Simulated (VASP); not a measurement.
The system is BeAl.

```
Be Al
1.0
     3.80640    0.00000    0.00000
    -1.90320    3.29644    0.00000
     0.00000    0.00000    4.23333
Be Al
2 2
Direct
  0.00000 0.00000 0.00000
  0.00000 0.00000 0.50000
  0.33333 0.66667 0.25000
  0.66667 0.33333 0.75000
```

The cell was generated, and may not be a known phase.

- Program: VASP 6.6.1
- Task: relaxation of cell and atoms
- Functional: PBE
- Potentials or basis: VASP PAW PBE potentials, release 64 (Be, Al)
- Cutoff: 600 eV
- k mesh: 12 × 12 × 12
- Occupations: gaussian, width 0.1 eV
- Spin: no spin polarisation

At the start: pressure 0.2 GPa; volume 13.28 Å³/atom.

Question: How do energy, volume and symmetry change on relaxing?

Answer: Over 3 steps the energy falls by 2.7 meV/atom and the volume is 13.32 Å³/atom (+0.3 %); space group P6_3/mmc (No. 194, to 0.1 Å) before and after.

The path:
| step | energy change (eV) | largest force (eV/Å) | pressure (GPa) | volume (Å³) |
| --- | --- | --- | --- | --- |
| 1 | 0.0000 | 0.0000 | 0.19 | 53.12 |
| 2 | -0.0106 | 0.0000 | 0.03 | 53.23 |
| 3 | -0.0110 | 0.0000 | -0.01 | 53.26 |

Final structure:
```
Be Al
1.0
     3.78119    0.00000    0.00000
    -1.89060    3.27461    0.00000
     0.00000    0.00000    4.30150
Be Al
2 2
Cartesian
  -1.8906 3.2746 0.0000
  -1.8906 3.2746 2.1507
  0.0000 2.1831 1.0754
  1.8906 1.0915 3.2261
```

Timing: the PBE cell relaxation behind this (4 atoms in its input) took 71 s on one MPI rank of Intel Xeon Platinum 8559C (Emerald Rapids). Command: `mpirun -np 1 vasp_std > vasp.out`. The host was shared with other jobs, which can slow a run.
